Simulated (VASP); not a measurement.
# TaTeSe in VASP: notebook

The runs below take TaTeSe through single point, with PBE.

All numbers are computed with VASP 6.6.1; they aren't measurements. Logs are shortened: lines on timing, memory, paths and dates and some standing lists are left out, and cuts for length are marked.

## Step 1: The cell of the first run

The cell holds a sheet with vacuum, 3 atoms: a = 3.585 Å, b = 3.585 Å, c = 30.768 Å, α = 90.00°, β = 90.00°, γ = 120.00°.

## Step 2: Single point, PBE

Contents of INCAR:

```
SYSTEM = TaTeSe
PREC = Accurate
ENCUT = 400
EDIFF = 1E-6
ISMEAR = -1
SIGMA = 0.15
LREAL = .False.
LASPH = .True.
NELM = 120
ALGO = Normal
ISIF = 2
LWAVE = .False.
LCHARG = .False.
LDIPOL = .True.
IDIPOL = 3
DIPOL = 0.5 0.5 0.295
GGA = PE
NBANDS = 18
GGA_COMPAT = .False.
NELMDL = -8
```

Contents of KPOINTS:

```
regular mesh
0
Gamma
  18 18 1
  0 0 0
```

Contents of POSCAR:

```
TaTeSe
1.0
    3.5854163159     -0.0000002999      0.0000000000
   -1.7927078982      3.1050617627      0.0000000000
    0.0000000000      0.0000000000     30.7681902400
Ta Te Se
1 1 1
Direct
    0.6666666667      0.3333333333      0.2916876567
    0.3333333333      0.6666666667      0.3539041428
    0.3333333333      0.6666666667      0.2400452324
```

Potentials or basis: VASP PAW PBE potentials, release 64 (Ta_pv, Te, Se).

Launch:

```console
> cat potpaw_PBE.64/Ta_pv/POTCAR potpaw_PBE.64/Te/POTCAR potpaw_PBE.64/Se/POTCAR > POTCAR
> mpirun -np 1 vasp_std > vasp.out
```

OUTCAR:

```text
SYSTEM = TaTeSe
   PREC = Accurate
   ENCUT = 400
   EDIFF = 1E-6
   ISMEAR = -1
   LREAL = .False.
   LASPH = .True.
   NELM = 120
   ISIF = 2
   GGA = PE
   NELMDL = -8

 ion  position               nearest neighbor table
   1  0.667  0.333  0.292-   3 2.61   3 2.61   3 2.61   2 2.82   2 2.82   2 2.82
   2  0.333  0.667  0.354-   1 2.82   1 2.82   1 2.82
   3  0.333  0.667  0.240-   1 2.61   1 2.61   1 2.61

  LATTYP: Found a hexagonal cell.
 ALAT       =     3.5854163159
 C/A-ratio  =     8.5814833004

  Lattice vectors:

 A1 = (   3.5854163159,  -0.0000002999,   0.0000000000)
 A2 = (  -1.7927078982,   3.1050617627,   0.0000000000)
 A3 = (   0.0000000000,   0.0000000000,  30.7681902400)

Analysis of symmetry for initial positions (statically):
=====================================================================
 Subroutine PRICEL returns:
 Original cell was already a primitive cell.

 Routine SETGRP: Setting up the symmetry group for a
 hexagonal supercell.

 Subroutine GETGRP returns: Found  6 space group operations
 (whereof  6 operations were pure point group operations)
 out of a pool of 24 trial point group operations.

The static configuration has the point symmetry C_3v.

Analysis of symmetry for dynamics (positions and initial velocities):
=====================================================================
 Subroutine PRICEL returns:
 Original cell was already a primitive cell.

 Routine SETGRP: Setting up the symmetry group for a
 hexagonal supercell.

 Subroutine GETGRP returns: Found  6 space group operations
 (whereof  6 operations were pure point group operations)
 out of a pool of 24 trial point group operations.

The dynamic configuration has the point symmetry C_3v.

 Subroutine INISYM returns: Found  6 space group operations
 (whereof  6 operations are pure point group operations),
 and found     1 'primitive' translations

----------------------------------------------------------------------------------------

                                     Primitive cell

  volume of cell :     342.5404

  direct lattice vectors                    reciprocal lattice vectors
     3.585416316 -0.000000300  0.000000000     0.278907653  0.161027377  0.000000000
    -1.792707898  3.105061763  0.000000000     0.000000027  0.322054801  0.000000000
     0.000000000  0.000000000 30.768190240     0.000000000  0.000000000  0.032501099

  length of vectors
     3.585416316  3.585416316 30.768190240     0.322054801  0.322054801  0.032501099

  position of ions in fractional coordinates (direct lattice)
     0.666666667  0.333333333  0.291687657
     0.333333333  0.666666667  0.353904143
     0.333333333  0.666666667  0.240045232

  ion indices of the primitive-cell ions
   primitive index   ion index
                 1           1
                 2           2
                 3           3

----------------------------------------------------------------------------------------

 KPOINTS: regular mesh

Automatic generation of k-mesh.
 Grid dimensions read from file:
 generate k-points for:   18   18    1

 Generating k-lattice:

  Cartesian coordinates                     Fractional coordinates (reciprocal lattice)
     0.015494870  0.008945965  0.000000000     0.055555556  0.000000000  0.000000000
     0.000000001  0.017891933  0.000000000     0.000000000  0.055555556  0.000000000
     0.000000000  0.000000000  0.032501099     0.000000000  0.000000000  1.000000000

  Length of vectors
     0.017891933  0.017891933  0.032501099

  Shift w.r.t. Gamma in fractional coordinates (k-lattice)
     0.000000000  0.000000000  0.000000000

 Subroutine IBZKPT returns following result:
 ===========================================

 Found     37 irreducible k-points:

 Following reciprocal coordinates:
            Coordinates               Weight
  0.000000  0.000000  0.000000      1.000000
  0.055556  0.000000  0.000000      6.000000
  0.111111  0.000000  0.000000      6.000000
  0.166667  0.000000  0.000000      6.000000
  0.222222  0.000000  0.000000      6.000000
  0.277778 -0.000000  0.000000      6.000000
[... 16 lines left out ...]
  0.333333  0.111111  0.000000     12.000000
  0.388889  0.111111  0.000000     12.000000
 [... further k-points ...]
   k-points           NKPTS =     37   k-points in BZ     NKDIM =     37   number of bands    NBANDS=     18
   number of dos      NEDOS =    301   number of ions     NIONS =      3
   total plane-waves  NPLWV = 120960
   dimension x,y,z NGX =    24 NGY =   24 NGZ =  210
   dimension x,y,z NGXF=    48 NGYF=   48 NGZF=  420
   ions per type =               1   1   1
   NGX,Y,Z   is equivalent  to a cutoff of  11.13, 11.13, 11.35 a.u.
   NGXF,Y,Z  is equivalent  to a cutoff of  22.26, 22.26, 22.69 a.u.
 SYSTEM =  TaTeSe
   PREC   = accura    normal or accurate (medium, high low for compatibility)
   ISTART =      0    job   : 0-new  1-cont  2-samecut
   ICHARG =      2    charge: 1-file 2-atom 10-const
   ISPIN  =      1    spin polarized calculation?
   LNONCOLLINEAR =      F non collinear calculations
   LSORBIT =      F    spin-orbit coupling
   LASPH  =      T    aspherical Exc in radial PAW
   ENCUT  =  400.0 eV  29.40 Ry    5.42 a.u.   5.85  5.85 50.18*2*pi/ulx,y,z
   NELM   =    120;   NELMIN=  2; NELMDL= -8     # of ELM steps
   EDIFF  = 0.1E-05   stopping-criterion for ELM
   LREAL  =      F    real-space projection
   EDIFFG = 0.1E-04   stopping-criterion for IOM
   NSW    =      0    number of steps for IOM
   IBRION =     -1    ionic relax: 0-MD 1-quasi-New 2-CG
   NFREE  =      0    steps in history (QN), initial steepest desc. (CG)
   ISIF   =      2    stress and relaxation
   ISYM   =      2    0-nonsym 1-usesym 2-fastsym
   POTIM  = 0.5000    time-step for ionic-motion
   TEBEG  =    0.0;   TEEND  =   0.0 temperature during run
   PSTRESS=    0.0 pullay stress
   NELECT =      23.0000    total number of electrons
   NUPDOWN=      -1.0000    fix difference up-down
   EMIN   =  10.00;   EMAX   =-10.00  energy-range for DOS
   EFERMI =   0.00;   METHOD = LEGACY
   ISMEAR =    -1;   SIGMA  =   0.15  broadening in eV -4-tet -1-fermi 0-gaus
   EFERMI_NEDOS =   21; number of points for ismear=-14 and -15
   IALGO  =     38    algorithm
   IMIX   =      4    mixing-type and parameters
     AMIX     =   0.40;   BMIX     =  1.00
     AMIX_MAG =   1.60;   BMIX_MAG =  1.00
  volume/ion in A,a.u.               =     114.18       770.53
  Fermi-wavevector in a.u.,A,eV,Ry     =   0.665396  1.257416  6.024005  0.442752
  Thomas-Fermi vector in A             =   1.739378
   LORBIT       =      0    0 simple, 1 ext, 2 COOP (PROOUT), +10 PAW based schemes
   GGA     = PE    functional components
   LHFCALC =     F    Hartree Fock is set to
   AEXX    =    0.0000 exact exchange contribution
   IVDW    =     0    specifies the selected vdW correction
   LEPSILON=     F    determine dielectric tensor
   LRPA    =     F    only Hartree local field effects (RPA)
 non-spin polarized calculation
  energy-cutoff  :      400.00
  volume of cell :      342.54
 maximum number of plane-waves:      6256
 NGX is ok and might be reduce to    24

 number of electron      23.0000003 magnetization

 dipolmoment           0.000000      0.000000     -0.015065 electrons x Angstroem

 Free energy of the ion-electron system (eV)
  ---------------------------------------------------
  ext. energy  EPLUGINS =         0.00000000
  ---------------------------------------------------
  free energy    TOTEN  =       -20.21313017 eV

  energy without entropy =      -20.05673625  energy(sigma->0) =      -20.13493321

 E-fermi :  -2.7852     XC(G=0):  -2.5746

 val. band max:       -2.7985932417   @ k =   0.4444   0.1111   0.0000
 cond. band min:      -2.7809302281   @ k =   0.2222   0.0000   0.0000
 fundamental gap:      0.0176630136
 Fermi energy:        -2.7852101890

 k-point     1 :       0.0000    0.0000    0.0000
  band No.  band energies     occupation
      1     -37.5119      2.00000
      2     -37.4956      2.00000
      3     -37.4956      2.00000
      4     -16.4435      2.00000
      5     -14.6417      2.00000
      6      -8.0899      2.00000
[... 10 lines left out ...]
     17       1.0057      0.00000
     18       1.8254      0.00000

 k-point     2 :       0.0556    0.0000    0.0000
  band No.  band energies     occupation
      1     -37.5112      2.00000
      2     -37.4997      2.00000
      3     -37.4966      2.00000
      4     -16.4135      2.00000
      5     -14.6132      2.00000
      6      -8.0424      2.00000
[... 10 lines left out ...]
     17       1.2294      0.00000
     18       1.9071      0.00000

 k-point     3 :       0.1111    0.0000    0.0000
  band No.  band energies     occupation
      1     -37.5119      2.00000
      2     -37.5083      2.00000
      3     -37.4993      2.00000
      4     -16.3263      2.00000
      5     -14.5282      2.00000
      6      -7.9033      2.00000
[... 10 lines left out ...]
     17       1.5695      0.00000
     18       2.1338      0.00000

 k-point     4 :       0.1667    0.0000    0.0000
  band No.  band energies     occupation
      1     -37.5293      2.00000
      2     -37.5051      2.00000
      3     -37.5035      2.00000
      4     -16.1906      2.00000
      5     -14.3882      2.00000
      6      -7.6852      2.00000
[... 10 lines left out ...]
     17       1.8758      0.00000
     18       2.4224      0.00000

 k-point     5 :       0.2222    0.0000    0.0000
  band No.  band energies     occupation
      1     -37.5510      2.00000
      2     -37.5086      2.00000
      3     -37.5008      2.00000
      4     -16.0205      2.00000
      5     -14.1972      2.00000
      6      -7.4189      2.00000
[... 10 lines left out ...]
     17       2.1779      0.00000
     18       2.7403      0.00000

 k-point     6 :       0.2778   -0.0000    0.0000
  band No.  band energies     occupation
      1     -37.5740      2.00000
      2     -37.5141      2.00000
      3     -37.4962      2.00000
      4     -15.8350      2.00000
      5     -13.9638      2.00000
      6      -7.2343      2.00000
[... 10 lines left out ...]
     17       2.4525      0.00000
     18       3.0653      0.00000

 k-point     7 :       0.3333    0.0000    0.0000
  band No.  band energies     occupation
      1     -37.5955      2.00000
      2     -37.5192      2.00000
      3     -37.4919      2.00000
      4     -15.6561      2.00000
      5     -13.7062      2.00000
      6      -7.5084      2.00000
[... 10 lines left out ...]
     17       2.3839      0.00000
     18       3.1026      0.00000

 k-point     8 :       0.3889   -0.0000    0.0000
  band No.  band energies     occupation
      1     -37.6130      2.00000
      2     -37.5234      2.00000
      3     -37.4883      2.00000
      4     -15.5069      2.00000
      5     -13.4578      2.00000
      6      -7.9050      2.00000
[... 10 lines left out ...]
     17       1.8385      0.00000
     18       3.2822      0.00000
[... 229 lines left out ...]
     17       2.0632      0.00000
     18       2.5861      0.00000

 k-point    20 :       0.1667    0.1111    0.0000
  band No.  band energies     occupation
      1     -37.5566      2.00000
      2     -37.5135      2.00000
      3     -37.4991      2.00000
      4     -15.9534      2.00000
      5     -14.1163      2.00000
      6      -7.2919      2.00000
[... 10 lines left out ...]
     17       2.3878      0.00000
     18       2.9046      0.00000

 k-point    21 :       0.2222    0.1111    0.0000
  band No.  band energies     occupation
      1     -37.5765      2.00000
      2     -37.5203      2.00000
      3     -37.4948      2.00000
      4     -15.7781      2.00000
      5     -13.8866      2.00000
      6      -7.1093      2.00000
[... 10 lines left out ...]
     17       2.7352      0.00000
     18       3.2656      0.00000

 k-point    22 :       0.2778    0.1111    0.0000
  band No.  band energies     occupation
      1     -37.5951      2.00000
      2     -37.5268      2.00000
      3     -37.4907      2.00000
      4     -15.6095      2.00000
      5     -13.6346      2.00000
      6      -7.4318      2.00000
[... 10 lines left out ...]
     17       2.7926      0.00000
     18       3.2481      0.00000

 k-point    23 :       0.3333    0.1111    0.0000
  band No.  band energies     occupation
      1     -37.6102      2.00000
      2     -37.5320      2.00000
      3     -37.4874      2.00000
      4     -15.4691      2.00000
      5     -13.3935      2.00000
      6      -7.7964      2.00000
[... 10 lines left out ...]
     17       2.2661      0.00000
     18       3.5552      0.00000

 k-point    24 :       0.3889    0.1111    0.0000
  band No.  band energies     occupation
      1     -37.6200      2.00000
      2     -37.5355      2.00000
      3     -37.4852      2.00000
      4     -15.3759      2.00000
      5     -13.2126      2.00000
      6      -8.0643      2.00000
[... 10 lines left out ...]
     17       1.9497      0.00000
     18       3.8849      0.00000

 [... further k-points ...]

------------------------ aborting loop because EDIFF is reached ----------------------------------------

 vacuum level on the upper side and lower side of the slab       (xc-potential included)        -0.127         0.113

  FORCE on cell =-STRESS in cart. coord.  units (eV):
  Direction    XX          YY          ZZ          XY          YZ          ZX
  --------------------------------------------------------------------------------------
  -------------------------------------------------------------------------------------
  Total        0.0267890      0.0267890      0.0562453      0.0000000      0.0000000     -0.0000000
  in kB        0.1253010      0.1253010      0.2630785      0.0000000      0.0000000     -0.0000000
  external PRESSURE =       0.1712268 kB  Pullay stress =       0.0000000 kB

 VOLUME and BASIS-vectors are now :
 -----------------------------------------------------------------------------
  energy-cutoff  :      400.00
  volume of cell :      342.54
      direct lattice vectors                 reciprocal lattice vectors
     3.585416316 -0.000000300  0.000000000     0.278907653  0.161027377  0.000000000
    -1.792707898  3.105061763  0.000000000     0.000000027  0.322054801  0.000000000
     0.000000000  0.000000000 30.768190240     0.000000000  0.000000000  0.032501099

 POSITION                                       TOTAL-FORCE (eV/Angst)
 -----------------------------------------------------------------------------------
      1.79271      1.03502      8.97470        -0.000000     -0.000000      0.004304
      0.00000      2.07004     10.88899         0.000000     -0.000000      0.020099
      0.00000      2.07004      7.38576         0.000000      0.000000     -0.024403
 -----------------------------------------------------------------------------------
    total drift:                               -0.000000      0.000000      0.000286

  FREE ENERGIE OF THE ION-ELECTRON SYSTEM (eV)
  ---------------------------------------------------
  free  energy   TOTEN  =       -20.2131301663 eV

  energy  without entropy=      -20.0567362459  energy(sigma->0) =      -20.13493321

 vacuum level on the upper side and lower side of the slab         2.089         2.334
```

Run time: 5.9 min. Hardware: 1 thread of Intel Xeon 8259CL, shared host; peak memory 0.41 GiB.

Results:

| Item | Value |
| --- | --- |
| Free energy | -20.2131 eV |
| Largest force | 0.024 eV/Å |
| Band gap on the k mesh | zero (an odd number of electrons rules out a gap without spin polarisation) |

Forces on the atoms (eV/Å):
```
Ta   0.000  0.000  0.004
Te   0.000  0.000  0.020
Se   0.000  0.000 -0.024
```

Caveat: spin-orbit coupling is left out, which moves the levels of the heavy elements; an odd number of electrons without spin polarisation forces a metal; a magnetic or distorted state may lie lower.

## Step 3: Single point, PBE

Contents of INCAR:

```
SYSTEM = TaTeSe
PREC     = Accurate       ! precision mode
ENCUT    = 400            ! plane-wave cutoff, eV
EDIFF    = 1E-6           ! SCF threshold, eV
ISMEAR   = -1             ! smearing method
SIGMA    = 0.15           ! smearing width, eV
LREAL    = .False.        ! projectors in reciprocal space
LASPH    = .True.         ! aspherical terms in the spheres
NELM     = 120            ! most SCF steps
ALGO     = Normal         ! electronic algorithm
ISIF     = 2              ! what is computed and relaxed
LWAVE    = .False.        ! write WAVECAR
LCHARG   = .True.         ! write CHGCAR
LDIPOL   = .True.       
IDIPOL   = 3            
DIPOL    = 0.5 0.5 0.295
GGA      = PE             ! functional
LELF     = .True.         ! ELF
LVHAR    = .True.       
LVACPOTAV= .True.       
NBANDS   = 18             ! bands
GGA_COMPAT= .False.      
NELMDL   = -8
```

Contents of KPOINTS:

```
Automatic mesh
0
Gamma
  12 12 1
  0 0 0
```

Contents of POSCAR:

```
TaTeSe
1.0
    3.5886383023     -0.0000003002      0.0000000000
   -1.7943188912      3.1078520849      0.0000000000
    0.0000000000      0.0000000000     30.7681902400
Ta Te Se
1 1 1
Direct
    0.6666666667      0.3333333333      0.2917431989
    0.3333333333      0.6666666667      0.3537514332
    0.3333333333      0.6666666667      0.2401423998
```

Potentials or basis: VASP PAW PBE potentials, release 64 (Ta_pv, Te, Se).

Launch:

```console
> cat potpaw_PBE.64/Ta_pv/POTCAR potpaw_PBE.64/Te/POTCAR potpaw_PBE.64/Se/POTCAR > POTCAR
> mpirun -np 1 vasp_std > vasp.out
```

It took 3.3 min on 1 thread of Intel Xeon 8481C, shared host; peak memory 0.37 GiB.

It converged, with:

```
Free energy            : -20.2129 eV
Largest force          : 0.081 eV/Å
Band gap on the k mesh : zero (an odd number of electrons rules out a gap without spin polarisation)
```

Forces on the atoms (eV/Å):
```
Ta   0.000  0.000 -0.045
Te   0.000  0.000  0.081
Se   0.000  0.000 -0.035
```

Levels at points of the mesh, in eV from the Fermi level:
```tsv
k point	band 8	band 9	band 10	band 11	band 12	band 13	band 14	band 15
(0.00, 0.00, 0.00)	-2.14	-1.79	-0.50	-0.50	0.60	2.96	2.96	3.36
(0.50, 0.00, 0.00)	-3.50	-2.54	-1.51	-0.69	-0.44	2.62	2.82	3.29
```

Caveat: spin-orbit coupling is left out, which moves the levels of the heavy elements; an odd number of electrons without spin polarisation forces a metal; a magnetic or distorted state may lie lower.

The gap in the log of VASP goes by the Fermi energy; the results here count the filled bands.